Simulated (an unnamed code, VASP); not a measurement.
## One calculation of In2SiS5, two programs

Contents of INCAR:

```
  PREC = Accurate
  ENCUT = 600
  EDIFF = 1E-6
  ISMEAR = 0
  SIGMA = 0.15
  LREAL = False
  LASPH = True
  NELM = 80
  ALGO = Normal
  ISIF = 3
  LWAVE = False
  LCHARG = False
  GGA = PE
  IBRION = 2
  NSW = 36
  EDIFFG = -0.08
```

File KPOINTS:

```
Automatic mesh
0
Gamma
  2 2 2
```

Contents of POSCAR:

```
In2SiS5
1.0
    0.0000000000      4.6274097400      4.6274097400
    4.6274097400      0.0000000000      4.6274097400
    4.6274097400      4.6274097400      0.0000000000
In Si S
2 1 5
Direct
    0.0000000000      0.0000000000      0.0000000000
    0.2500000000      0.2500000000      0.2500000000
    0.5000000000      0.5000000000      0.5000000000
    0.7500000000      0.7500000000      0.7500000000
    0.3700959000      0.3700959000      0.3700959000
    0.3700959000      0.3700959000      0.8897123000
    0.3700959000      0.8897123000      0.3700959000
    0.8897123000      0.3700959000      0.3700959000
```

Input for the unnamed code:

```yaml
crystal:
  lattice:
    - [0.0, 4.62740974, 4.62740974]
    - [4.62740974, 0.0, 4.62740974]
    - [4.62740974, 4.62740974, 0.0]
  atoms:
    - { symbol: In, position: [0.0, 0.0, 0.0] }
    - { symbol: In, position: [0.25, 0.25, 0.25] }
    - { symbol: Si, position: [0.5, 0.5, 0.5] }
    - { symbol: S, position: [0.75, 0.75, 0.75] }
    - { symbol: S, position: [0.3700959, 0.3700959, 0.3700959] }
    - { symbol: S, position: [0.3700959, 0.3700959, 0.8897123] }
    - { symbol: S, position: [0.3700959, 0.8897123, 0.3700959] }
    - { symbol: S, position: [0.8897123, 0.3700959, 0.3700959] }
basis:
  ecutwfc: 420
kpoints:
  mp_grid: { grid: [2, 2, 2] }
hamiltonian:
  xc: pbe
scf:
  occupations: { method: gaussian, width: 0.15 }
  lower_state_search: "off"
output:
  forces: true
  stress: true
  eigenvalues: true
relax:
  adjacent_minimum: "off"
  f_tol: 0.08
  max_steps: 16
  cell: { stress_tol: 0.8 }
```

Alike in both runs: task relaxation of cell and atoms; functional PBE; k mesh 2 × 2 × 2; occupations gaussian, width 0.15 eV; no spin polarisation.

|  | VASP | unnamed code |
| --- | --- | --- |
| version | VASP 6.6.1 | unnamed code |
| potentials or method | VASP PAW PBE potentials, release 64 (In_d, Si, S), cutoff 600 eV | scalar-relativistic, plane waves, PAW |
| valence electrons in the cell | 60 | 60 |

|  | VASP | unnamed code | unnamed code less VASP |
| --- | --- | --- | --- |
| gap on the k mesh at the Fermi level, each at its own relaxed structure (eV) | none | none | - |
| relaxed volume (Å³/atom) | 35.93 | 35.93 | -0.004 |
| relaxed cell length with the largest relative difference (Å) | 7.408 | 7.408 | -0.0003 |

A gap of «none» marks a metal or a gap that the smearing closes.

The k mesh is coarse, so the values compare programs but aren't converged. Noted on VASP's run: the volume moved by over 15 %.

Run times:

|  | unnamed code | VASP |
| --- | --- | --- |
| wall time | 17 s | not given |
| run on | 1 thread | 1 core |
| processor | Arm Neoverse V1 | AMD EPYC 7R43 (Zen 3) |
| launch command | `dft run input.yaml --threads 1 --pin off --max-ram 2560MiB --backend cpu --events-out ev --progress --plain --runs-dir out` | `mpirun -np 1 vasp_std > vasp.out` |

Each time is that of a single run on a host shared with other jobs, which can slow it. The unnamed code's time covers its whole relaxation, of 7 steps. The unnamed code was a development build. These times show the scale of the cost.
